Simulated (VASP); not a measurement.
Input of a VASP 6.6.1 run:

INCAR

```
ALGO = Normal ; EDIFF = 1E-7
EDIFFG = -0.002 ; ENCUT = 500
GGA = CA ; GGA_COMPAT = False
IBRION = 2 ; ISIF = 3
ISMEAR = 0 ; LASPH = True
LCHARG = False ; LREAL = False
LWAVE = False ; NELM = 120
NELMIN = 4 ; NSW = 100
PREC = Accurate ; SIGMA = 0.02
```

Contents of KPOINTS:

```
k-points
0
Gamma
  10 10 10
```

The input POSCAR:

```
TePb
1.0
    0.0000000000      3.1904425257      3.1904425257
    3.1904425257      0.0000000000      3.1904425257
    3.1904425257      3.1904425257      0.0000000000
Pb Te
1 1
Direct
    0.0000000000      0.0000000000      0.0000000000
    0.5000000000      0.5000000000      0.5000000000
```

Potentials or basis: VASP PAW LDA potentials, release 64 (Pb_d, Te).

Launch:

```sh
$ cat potpaw_LDA.64/Pb_d/POTCAR potpaw_LDA.64/Te/POTCAR > POTCAR
$ mpirun -np 1 vasp_std > vasp.out
```

Q: What does it give for the relaxed volume?

A: 32.51 Å³/atom.

Q: What does it give for the relaxed cell?

A: a = 4.514 Å, b = 4.514 Å, c = 4.514 Å, α = 60.00°, β = 60.00°, γ = 60.00°.

Q: What does it give for the band gap on the k mesh?

A: 0.56 eV.

Final structure:
```
Pb Te
1.0
     0.00000    3.19169    3.19169
     3.19169    0.00000    3.19169
     3.19169    3.19169    0.00000
Pb Te
1 1
Cartesian
  0.0000 0.0000 0.0000
  3.1917 3.1917 3.1917
```

Caveat: spin-orbit coupling is left out, which moves the levels of the heavy elements. A k mesh can miss the band edges.

The LDA cell relaxation behind this (2 atoms in its input) needed 52 s of wall time on one MPI rank of Intel Xeon 8481C. The host was shared with other jobs, which can slow a run.
